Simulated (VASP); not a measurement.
Runs of VASP 6.6.1 on CdSe. The structure is that of space group P6_3mc (No. 186), or close to it. The cells are those of the table. 

```tsv
task	level	cell	cutoff (eV)	gap on the mesh (eV)	pressure (GPa)
single point	r2SCAN	a = 4.341, b = 4.341, c = 7.076 Å, angles 90.0, 90.0, 120.0°, 4 atoms	520	(b)	0.2
relaxation of shape and atoms at fixed volume	r2SCAN	relaxed from a = 4.426, b = 4.426, c = 7.215 Å, angles 90.0, 90.0, 120.0°, 4 atoms	600	0.95	-2.5
single point	r2SCAN	a = 4.384, b = 4.384, c = 7.146 Å, angles 90.0, 90.0, 120.0°, 4 atoms	520	1.02	-1.2
single point	PBEsol	a = 4.384, b = 4.384, c = 7.146 Å, angles 90.0, 90.0, 120.0°, 4 atoms	500	(a)	-2.3
single point	r2SCAN	a = 4.297, b = 4.297, c = 7.005 Å, angles 90.0, 90.0, 120.0°, 4 atoms	550	1.17	(c)
```

Alike in all rows: potentials or basis VASP PAW PBE potentials, release 64 (Cd, Se); no spin polarisation; k mesh 6 × 6 × 4; smearing gaussian 0.02 eV.

Problem. Estimate the missing entries.

Solution. (a) 0.42; (b) 1.09; (c) 1.9.

Caveats: the PAW data sets were made with another functional, which shifts forces and pressure a little; the relaxation stopped at its first step, so nothing moved (at least some runs); semilocal functionals underestimate gaps, and a narrow one can read as zero (at least some runs).

A k mesh can miss the band edges, and the runs leave out spin-orbit coupling on Cd, Se.

Wall times with 4 atoms in the input: PBEsol single point, 48 s; r2SCAN single point (3 runs), 79 s to 6.2 min each; r2SCAN cell relaxation, 2.4 min. They ran on one MPI rank of Intel Xeon 6975P-C (Granite Rapids) or Intel Xeon 8481C. Launch command: `mpirun -np 1 vasp_std > vasp.out`. This isn't a like-for-like benchmark. The hosts were shared, so the times are rough.
